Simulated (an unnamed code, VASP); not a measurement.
# One calculation of Ir, two programs

The input INCAR:

```
SYSTEM = Ir
PREC = Accurate ; ENCUT = 520
EDIFF = 1E-6 ; ISMEAR = -1
SIGMA = 0.1 ; LREAL = .FALSE.
LASPH = .TRUE. ; NELM = 80
ALGO = Normal ; ISIF = 2
LWAVE = .FALSE. ; LCHARG = .TRUE.
GGA = CA ; LELF = .TRUE.
LVHAR = .TRUE. ; NBANDS = 10
```

Contents of KPOINTS:

```
Automatic mesh
0
G
  16 16 16
  0 0 0
```

POSCAR

```
Ir
1.0
   -1.5096907167      1.5096907167      1.5096907167
    1.5096907167     -1.5096907167      1.5096907167
    1.5096907167      1.5096907167     -1.5096907167
Ir
1
Direct
    0.0000000000      0.0000000000      0.0000000000
```

Input for the unnamed code:

```yaml
crystal:
  lattice:
    - [-1.5096907167, 1.5096907167, 1.5096907167]
    - [1.5096907167, -1.5096907167, 1.5096907167]
    - [1.5096907167, 1.5096907167, -1.5096907167]
  atoms:
    - { symbol: Ir, position: [0.0, 0.0, 0.0] }
hamiltonian:
  xc: lda
  pseudopotentials:
    kind: paw
    paw:
      Ir: "pseudopotentials/Ir.paw"
basis:
  ecutwfc: 420
  fft_grid_basis: typed
kpoints:
  mp_grid: { grid: [16, 16, 16], shift: [0, 0, 0] }
magnetization:
  spin_polarized: false
scf:
  occupations: { method: fermi_dirac, width: 0.1 }
  lower_state_search: "off"
output:
  stress: true
```

Alike in both runs: task single point; functional LDA; k mesh 16 × 16 × 16; occupations fermi-dirac, width 0.1 eV; no spin polarisation.

|  | VASP | unnamed code |
| --- | --- | --- |
| version | VASP 6.6.1 | unnamed code |
| potentials or method | VASP PAW LDA potentials, release 64 (Ir), cutoff 520 eV | plane waves (420 eV) with PAW, scalar-relativistic |
| valence electrons in the cell | 9 | 17 |

The unnamed code gave:

```
pressure (GPa) : 16.3
```

Task: What did VASP give for the same quantities?

Result: Pressure (GPa): 19.1.

LDA's correlation is that of Perdew and Zunger in VASP and of Perdew and Wang (1992) in the unnamed code. VASP's potentials hold 9 valence electrons a cell and the unnamed code's 17, so a difference there can come from the potentials and not from the codes.

Spin-orbit coupling is off throughout.

Run times:

|  | unnamed code | VASP |
| --- | --- | --- |
| wall time | 0.86 s | not given |
| run on | 2 threads | 1 core |
| processor | Arm Neoverse V1 | AMD EPYC 7R13 |
| launch command | not recorded | `mpirun -np 1 vasp_std > vasp.out` |

Each time is that of a single run on a host shared with other jobs, which can slow it. A time includes anything else that the run computed. The unnamed code was a development build. These times show the scale of the cost.
